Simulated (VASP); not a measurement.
**SiO2: single point with LDA**

The system is SiO2.

```
Si O
1.0
    -4.45533    4.45533    2.60736
     4.45533   -4.45533    2.60736
     4.20832    4.70234   -2.46281
Si O
4 8
Direct
  0.17240 0.18768 0.35388
  0.83035 0.18413 0.01527
  0.16965 0.81587 0.98473
  0.82760 0.81232 0.64612
  0.50000 0.50000 0.50000
  0.00000 0.50000 0.00000
  0.50000 0.00000 0.00000
  0.00000 0.00000 0.50000
  0.00180 0.23862 0.23666
  0.81824 0.99672 0.82154
  0.18176 0.00328 0.17846
  0.99820 0.76138 0.76334
```

* Program: VASP 6.6.1
* Task: single point
* Functional: LDA
* Potentials or basis: VASP PAW LDA potentials, release 64 (Si, O)
* Cutoff: 520 eV
* k mesh: 6 × 6 × 6
* Occupations: gaussian, width 0.02 eV
* Spin: no spin polarisation
* Dipole correction: no
* Further INCAR settings: ALGO = Normal; EDIFF = 1e-06; NBANDS = 44

```yaml
Pressure: -1.3 GPa
Largest_force: 0.028 eV/Å
Band_gap_on_the_k_mesh: 5.30 eV (least direct gap 5.32 eV)
```

Forces in eV/Å, atoms in the order of the input:
```
Si   0.020  0.020  0.004
Si   0.021 -0.018  0.000
Si  -0.021  0.018  0.000
Si  -0.020 -0.020 -0.004
O    0.000  0.000  0.000
O    0.000  0.000  0.000
O    0.000  0.000  0.000
O    0.000  0.000  0.000
O    0.016  0.000  0.001
O   -0.001  0.005 -0.001
O    0.001 -0.005  0.001
O   -0.016  0.000 -0.001
```

Stress tensor (GPa, compression positive):
```
-0.16 -0.01 -0.71
-0.01 -2.51 -0.82
-0.71 -0.82 -1.16
```

Levels at points of the mesh, in eV from the valence-band top:
```tsv
k point	band 28	band 29	band 30	band 31	band 32	band 33	band 34	band 35	band 36	band 37
(0.00, 0.00, 0.00)	-1.11	-0.92	-0.66	-0.04	-0.02	5.30	8.13	8.47	8.55	9.19
(0.50, 0.00, 0.00)	-1.23	-1.13	-0.87	-0.52	-0.27	7.51	7.57	8.57	8.61	9.27
(0.00, 0.50, 0.00)	-1.13	-1.11	-0.86	-0.64	-0.32	7.55	7.61	8.53	8.65	9.00
(0.50, 0.50, 0.00)	-0.78	-0.48	-0.44	-0.38	-0.23	6.45	6.83	8.45	8.66	9.23
(0.00, 0.00, 0.50)	-0.78	-0.47	-0.44	-0.37	-0.24	6.45	6.82	8.46	8.66	9.23
(0.50, 0.00, 0.50)	-1.15	-1.12	-0.75	-0.70	-0.32	7.57	7.62	8.47	8.91	8.91
(0.00, 0.50, 0.50)	-1.22	-1.16	-0.76	-0.58	-0.28	7.46	7.64	8.53	8.86	9.23
(0.50, 0.50, 0.50)	-1.04	-1.01	-0.23	-0.01	0.00	7.41	7.47	7.51	7.98	8.31
```

It took 33 min on 1 thread of Oxide Virtual Turin-like Processor, with other jobs on the host, peak memory 0.73 GiB.

A k mesh can miss the band edges.
